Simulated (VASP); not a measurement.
Wanted: the native input for a VASP 6.6.1 run.

| Property | Result |
| --- | --- |
| Task | relaxation of shape and atoms at fixed volume |
| Functional | PBE |
| Potentials or basis | VASP PAW PBE potentials, release 64 (Zr_sv, Ti_sv, B) |
| Cutoff | 500 eV |
| k mesh | 8 × 8 × 8 |
| Occupations | gaussian, width 0.1 eV |
| Spin | no spin polarisation |
| Dipole correction | no |
| Further INCAR settings | ALGO = Normal; EDIFF = 1e-07; IBRION = 2; EDIFFG = -0.01; NSW = 50; ISIF = 4 |

The structure of ZrTi2B3 lies in POSCAR:

```
ZrTi2B3
1.0
    3.5121900894      0.0000000000      0.0000000000
    0.0000000000      2.2622731090      4.2922635299
    0.0000000000     -2.2622731090      4.2922635299
Zr Ti B
1 2 3
Direct
    0.5000000000      0.9628878801      0.9628878801
    0.0000000000      0.6874787132      0.6874787132
    0.0000000000      0.3546654576      0.3546654576
    0.5000000000      0.0236969661      0.4155031565
    0.5000000000      0.5561345206      0.5561345206
    0.5000000000      0.4155031565      0.0236969661
```

These files were run (other wordings do the same):

INCAR

```
SYSTEM = ZrTi2B3
  PREC = Accurate
  ENCUT = 500
  EDIFF = 1E-7
  ISMEAR = 0
  SIGMA = 0.1
  LREAL = .FALSE.
  LASPH = .TRUE.
  NELM = 120
  ALGO = Normal
  ISIF = 4
  LWAVE = .FALSE.
  LCHARG = .FALSE.
  GGA = PE
  IBRION = 2
  NSW = 50
  EDIFFG = -0.01
  GGA_COMPAT = .FALSE.
  NELMIN = 4
```

KPOINTS

```
regular mesh
0
G
  8 8 8
  0 0 0
```

Potentials or basis: VASP PAW PBE potentials, release 64 (Zr_sv, Ti_sv, B).

Run with:

```console
$ cat potpaw_PBE.64/Zr_sv/POTCAR potpaw_PBE.64/Ti_sv/POTCAR potpaw_PBE.64/B/POTCAR > POTCAR
$ mpirun -np 1 vasp_std > vasp.out
```

It gave:

| Quantity | Value |
| --- | --- |
| Energy gained by relaxing | 0.2 meV/atom |
| Ionic steps | 4 |
| Pressure after relaxing | 19.1 GPa |
| Largest force after relaxing | 0.010 eV/Å |
| Band gap on the k mesh | zero (an odd number of electrons rules out a gap without spin polarisation) |

Caveat: an odd number of electrons without spin polarisation forces a metal; a magnetic or distorted state may lie lower.

Run time: 5.6 min on 1 thread of Oxide Virtual Turin-like Processor (shared host), peak memory 0.29 GiB.
